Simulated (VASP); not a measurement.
# Be4Ga2C (P4mm) in VASP: single point with PBE

Aim: the single point of Be4Ga2C with PBE.

Program: VASP 6.6.1. These are calculated values, not measurements. Logs are shortened: lines on timing, memory, paths and dates and some standing lists are left out, and cuts for length are marked.

**1. The cell of the first run**

The structure is tetragonal, space group P4mm (No. 99). Conventional cell: a = 4.717 Å, b = 4.717 Å, c = 4.203 Å, α = 90.00°, β = 90.00°, γ = 90.00°. Within 2.5 Å of Be (site symmetry m) lie 3 Be at 1.89 to 2.00 Å and 2 Ga at 2.30 to 2.31 Å. Ga (site symmetry 2mm) has 4 Be at 2.30 to 2.31 Å and 2 C at 2.71 Å within 3.0 Å. Within 3.5 Å of C (site symmetry 4mm) lie 8 Be at 2.66 Å and 4 Ga at 2.71 Å.

**2. Single point, PBE**

INCAR reads:

```
PREC     = Accurate       # precision mode
ENCUT    = 600            # plane-wave cutoff, eV
EDIFF    = 1E-6           # SCF threshold, eV
ISMEAR   = 0              # smearing method
SIGMA    = 0.2            # smearing width, eV
LREAL    = F              # projectors in reciprocal space
LASPH    = T              # aspherical terms in the spheres
NELM     = 120            # most SCF steps
ALGO     = Normal         # electronic algorithm
ISIF     = 2              # what is computed and relaxed
LWAVE    = F              # write WAVECAR
LCHARG   = F              # write CHGCAR
GGA      = PE             # functional
NBANDS   = 28             # bands
GGA_COMPAT= F
```

KPOINTS reads:

```
Automatic mesh
0
Gamma
  6 6 6
```

POSCAR reads:

```
Be4Ga2C
1.0
    0.0000000000      0.0000000000      4.2031619708
    4.7172653687      0.0000000000      0.0000000000
    0.0000000000      4.7172653687      0.0000000000
Be Ga C
4 2 1
Direct
    0.1146653973      0.2006156419      0.5000000000
    0.1146653973      0.7993843581      0.5000000000
    0.1146653973      0.5000000000      0.2006156419
    0.1146653973      0.5000000000      0.7993843581
    0.6136285425      0.5000000000      0.0000000000
    0.6136285425      0.0000000000      0.5000000000
    0.9298607957      0.0000000000      0.0000000000
```

Potentials or basis: VASP PAW PBE potentials, release 64 (Be, Ga_d, C).

The run is started by

```
cat potpaw_PBE.64/Be/POTCAR potpaw_PBE.64/Ga_d/POTCAR potpaw_PBE.64/C/POTCAR > POTCAR
mpirun -np 1 vasp_std > vasp.out
```

OUTCAR:

```text
PREC = Accurate
   ENCUT = 600
   EDIFF = 1E-6
   ISMEAR = 0
   LREAL = F
   LASPH = T
   NELM = 120
   ISIF = 2
   GGA = PE

 ion  position               nearest neighbor table
   1  0.115  0.201  0.500-   2 1.89   3 2.00   4 2.00   6 2.30   6 2.31
   2  0.115  0.799  0.500-   1 1.89   3 2.00   4 2.00   6 2.30   6 2.31
   3  0.115  0.500  0.201-   4 1.89   2 2.00   1 2.00   5 2.30   5 2.31
   4  0.115  0.500  0.799-   3 1.89   2 2.00   1 2.00   5 2.30   5 2.31
   5  0.614  0.500  0.000-   3 2.30   4 2.30   3 2.31   4 2.31
   6  0.614  0.000  0.500-   1 2.30   2 2.30   1 2.31   2 2.31
   7  0.930  0.000  0.000-

  LATTYP: Found a simple tetragonal cell.
 ALAT       =     4.7172653687
 C/A-ratio  =     0.8910166468

  Lattice vectors:

 A1 = (   4.7172653687,   0.0000000000,   0.0000000000)
 A2 = (   0.0000000000,   4.7172653687,   0.0000000000)
 A3 = (   0.0000000000,   0.0000000000,   4.2031619708)

Analysis of symmetry for initial positions (statically):
=====================================================================
 Subroutine PRICEL returns:
 Original cell was already a primitive cell.

 Routine SETGRP: Setting up the symmetry group for a
 simple tetragonal supercell.

 Subroutine GETGRP returns: Found  8 space group operations
 (whereof  8 operations were pure point group operations)
 out of a pool of 16 trial point group operations.

The static configuration has the point symmetry C_4v.

Analysis of symmetry for dynamics (positions and initial velocities):
=====================================================================
 Subroutine PRICEL returns:
 Original cell was already a primitive cell.

 Routine SETGRP: Setting up the symmetry group for a
 simple tetragonal supercell.

 Subroutine GETGRP returns: Found  8 space group operations
 (whereof  8 operations were pure point group operations)
 out of a pool of 16 trial point group operations.

The dynamic configuration has the point symmetry C_4v.

 Subroutine INISYM returns: Found  8 space group operations
 (whereof  8 operations are pure point group operations),
 and found     1 'primitive' translations

----------------------------------------------------------------------------------------

                                     Primitive cell

  volume of cell :      93.5313

  direct lattice vectors                    reciprocal lattice vectors
     0.000000000  0.000000000  4.203161971     0.000000000  0.000000000  0.237916123
     4.717265369  0.000000000  0.000000000     0.211987226  0.000000000  0.000000000
     0.000000000  4.717265369  0.000000000     0.000000000  0.211987226  0.000000000

  length of vectors
     4.203161971  4.717265369  4.717265369     0.237916123  0.211987226  0.211987226

  position of ions in fractional coordinates (direct lattice)
     0.114665397  0.200615642  0.500000000
     0.114665397  0.799384358  0.500000000
     0.114665397  0.500000000  0.200615642
     0.114665397  0.500000000  0.799384358
     0.613628543  0.500000000  0.000000000
     0.613628543  0.000000000  0.500000000
     0.929860796  0.000000000  0.000000000

  ion indices of the primitive-cell ions
   primitive index   ion index
                 1           1
                 2           2
                 3           3
                 4           4
                 5           5
                 6           6
                 7           7

----------------------------------------------------------------------------------------

 KPOINTS: Automatic mesh

Automatic generation of k-mesh.
 Grid dimensions read from file:
 generate k-points for:    6    6    6

 Generating k-lattice:

  Cartesian coordinates                     Fractional coordinates (reciprocal lattice)
     0.000000000  0.000000000  0.039652687     0.166666667  0.000000000  0.000000000
     0.035331204  0.000000000  0.000000000     0.000000000  0.166666667  0.000000000
     0.000000000  0.035331204  0.000000000     0.000000000  0.000000000  0.166666667

  Length of vectors
     0.039652687  0.035331204  0.035331204

  Shift w.r.t. Gamma in fractional coordinates (k-lattice)
     0.000000000  0.000000000  0.000000000

 Subroutine IBZKPT returns following result:
 ===========================================

 Found     40 irreducible k-points:

 Following reciprocal coordinates:
            Coordinates               Weight
  0.000000  0.000000  0.000000      1.000000
  0.166667  0.000000  0.000000      2.000000
  0.333333  0.000000  0.000000      2.000000
  0.500000  0.000000  0.000000      1.000000
  0.000000  0.166667  0.000000      4.000000
  0.166667  0.166667  0.000000      8.000000
[... 16 lines left out ...]
  0.333333  0.333333  0.166667     16.000000
  0.500000  0.333333  0.166667      8.000000
 [... further k-points ...]
   k-points           NKPTS =     40   k-points in BZ     NKDIM =     40   number of bands    NBANDS=     28
   number of dos      NEDOS =    301   number of ions     NIONS =      7
   total plane-waves  NPLWV =  57600
   dimension x,y,z NGX =    36 NGY =   40 NGZ =   40
   dimension x,y,z NGXF=    72 NGYF=   80 NGZF=   80
   ions per type =               4   2   1
   NGX,Y,Z   is equivalent  to a cutoff of  14.24, 14.10, 14.10 a.u.
   NGXF,Y,Z  is equivalent  to a cutoff of  28.48, 28.19, 28.19 a.u.
 SYSTEM =  unknown system
   PREC   = accura    normal or accurate (medium, high low for compatibility)
   ISTART =      0    job   : 0-new  1-cont  2-samecut
   ICHARG =      2    charge: 1-file 2-atom 10-const
   ISPIN  =      1    spin polarized calculation?
   LNONCOLLINEAR =      F non collinear calculations
   LSORBIT =      F    spin-orbit coupling
   LASPH  =      T    aspherical Exc in radial PAW
   ENCUT  =  600.0 eV  44.10 Ry    6.64 a.u.   8.39  9.42  9.42*2*pi/ulx,y,z
   NELM   =    120;   NELMIN=  2; NELMDL= -5     # of ELM steps
   EDIFF  = 0.1E-05   stopping-criterion for ELM
   LREAL  =      F    real-space projection
   EDIFFG = 0.1E-04   stopping-criterion for IOM
   NSW    =      0    number of steps for IOM
   IBRION =     -1    ionic relax: 0-MD 1-quasi-New 2-CG
   NFREE  =      0    steps in history (QN), initial steepest desc. (CG)
   ISIF   =      2    stress and relaxation
   ISYM   =      2    0-nonsym 1-usesym 2-fastsym
   POTIM  = 0.5000    time-step for ionic-motion
   TEBEG  =    0.0;   TEEND  =   0.0 temperature during run
   PSTRESS=    0.0 pullay stress
   NELECT =      38.0000    total number of electrons
   NUPDOWN=      -1.0000    fix difference up-down
   EMIN   =  10.00;   EMAX   =-10.00  energy-range for DOS
   EFERMI =   0.00;   METHOD = LEGACY
   ISMEAR =     0;   SIGMA  =   0.20  broadening in eV -4-tet -1-fermi 0-gaus
   EFERMI_NEDOS =   21; number of points for ismear=-14 and -15
   IALGO  =     38    algorithm
   IMIX   =      4    mixing-type and parameters
     AMIX     =   0.40;   BMIX     =  1.00
     AMIX_MAG =   1.60;   BMIX_MAG =  1.00
  volume/ion in A,a.u.               =      13.36        90.17
  Fermi-wavevector in a.u.,A,eV,Ry     =   1.212506  2.291303 20.002878  1.470170
  Thomas-Fermi vector in A             =   2.347988
   LORBIT       =      0    0 simple, 1 ext, 2 COOP (PROOUT), +10 PAW based schemes
   GGA     = PE    functional components
   LHFCALC =     F    Hartree Fock is set to
   AEXX    =    0.0000 exact exchange contribution
   IVDW    =     0    specifies the selected vdW correction
   LEPSILON=     F    determine dielectric tensor
   LRPA    =     F    only Hartree local field effects (RPA)
 non-spin polarized calculation
 Gauss-broadening in eV      SIGMA  =   0.20
  energy-cutoff  :      600.00
  volume of cell :       93.53
 maximum number of plane-waves:      3155
 NGX is ok and might be reduce to    36

 number of electron      37.9999996 magnetization

 Free energy of the ion-electron system (eV)
  ---------------------------------------------------
  ext. energy  EPLUGINS =         0.00000000
  ---------------------------------------------------
  free energy    TOTEN  =       -21.27914881 eV

  energy without entropy =      -21.21982455  energy(sigma->0) =      -21.24948668

 E-fermi :   4.0496     XC(G=0): -10.0572

 val. band max:        4.0335660853   @ k =   0.0000   0.1667   0.0000
 cond. band min:       4.0722853342   @ k =   0.3333   0.3333   0.3333
 fundamental gap:      0.0387192489
 Fermi energy:         4.0495931061

 k-point     1 :       0.0000    0.0000    0.0000
  band No.  band energies     occupation
      1     -10.7071      2.00000
      2     -10.6860      2.00000
      3     -10.6572      2.00000
      4     -10.6340      2.00000
      5     -10.6340      2.00000
      6     -10.6143      2.00000
[... 20 lines left out ...]
     27       8.7478      0.00000
     28       8.7478      0.00000

 k-point     2 :       0.1667    0.0000    0.0000
  band No.  band energies     occupation
      1     -10.7066      2.00000
      2     -10.6857      2.00000
      3     -10.6479      2.00000
      4     -10.6338      2.00000
      5     -10.6338      2.00000
      6     -10.6081      2.00000
[... 20 lines left out ...]
     27      10.2160      0.00000
     28      10.2162      0.00000

 k-point     3 :       0.3333    0.0000    0.0000
  band No.  band energies     occupation
      1     -10.7055      2.00000
      2     -10.6852      2.00000
      3     -10.6338      2.00000
      4     -10.6338      2.00000
      5     -10.6296      2.00000
      6     -10.6045      2.00000
[... 616 lines left out ...]
      3     -10.6426      2.00000
      4     -10.6229      2.00000
      5     -10.6171      2.00000
      6     -10.6166      2.00000
[... 20 lines left out ...]
     27       9.8279      0.00000
     28      10.8169      0.00000

 k-point    24 :       0.5000    0.3333    0.1667
  band No.  band energies     occupation
      1     -10.6717      2.00000
      2     -10.6576      2.00000
      3     -10.6425      2.00000
      4     -10.6226      2.00000
      5     -10.6163      2.00000
      6     -10.6151      2.00000
[... 20 lines left out ...]
     27      10.9557      0.00000
     28      12.3001      0.00000

 [... further k-points ...]

------------------------ aborting loop because EDIFF is reached ----------------------------------------

  FORCE on cell =-STRESS in cart. coord.  units (eV):
  Direction    XX          YY          ZZ          XY          YZ          ZX
  --------------------------------------------------------------------------------------
  -------------------------------------------------------------------------------------
  Total       -0.1322786     -0.1322786      0.2387971      0.0000000      0.0000000      0.0000000
  in kB       -2.2659140     -2.2659140      4.0905609      0.0000000      0.0000000      0.0000000
  external PRESSURE =      -0.1470890 kB  Pullay stress =       0.0000000 kB

 VOLUME and BASIS-vectors are now :
 -----------------------------------------------------------------------------
  energy-cutoff  :      600.00
  volume of cell :       93.53
      direct lattice vectors                 reciprocal lattice vectors
     0.000000000  0.000000000  4.203161971     0.000000000  0.000000000  0.237916123
     4.717265369  0.000000000  0.000000000     0.211987226  0.000000000  0.000000000
     0.000000000  4.717265369  0.000000000     0.000000000  0.211987226  0.000000000

 POSITION                                       TOTAL-FORCE (eV/Angst)
 -----------------------------------------------------------------------------------
      0.94636      2.35863      0.48196         0.083666     -0.000000      0.055009
      3.77091      2.35863      0.48196        -0.083666     -0.000000      0.055009
      2.35863      0.94636      0.48196        -0.000000      0.083666      0.055009
      2.35863      3.77091      0.48196        -0.000000     -0.083666      0.055009
      2.35863      0.00000      2.57918        -0.000000     -0.000000     -0.080922
      0.00000      2.35863      2.57918        -0.000000     -0.000000     -0.080922
      0.00000      0.00000      3.90836        -0.000000     -0.000000     -0.058191
 -----------------------------------------------------------------------------------
    total drift:                                0.000000      0.000011      0.001002

  FREE ENERGIE OF THE ION-ELECTRON SYSTEM (eV)
  ---------------------------------------------------
  free  energy   TOTEN  =       -21.2791488087 eV

  energy  without entropy=      -21.2198245511  energy(sigma->0) =      -21.24948668
```

Wall time 95 s (1 thread of Intel Xeon (Emerald Rapids), shared host); peak memory 0.3 GiB.

Results:

| Property | Result |
| --- | --- |
| Free energy | -21.2791 eV |
| Pressure | 0.0 GPa |
| Largest force | 0.100 eV/Å |
| Band gap on the k mesh | zero (bands 19 and 20 overlap by 2.61 eV) |

Forces in eV/Å, atoms in the order of the input:
```
Be   0.084  0.000  0.055
Be  -0.084  0.000  0.055
Be   0.000  0.084  0.055
Be   0.000 -0.084  0.055
Ga   0.000  0.000 -0.081
Ga   0.000  0.000 -0.081
C    0.000  0.000 -0.058
```

Stress tensor (GPa, compression positive):
```
-0.23  0.00  0.00
 0.00 -0.23  0.00
 0.00  0.00  0.41
```

The gap in the log of VASP goes by the Fermi energy; the results here count the filled bands.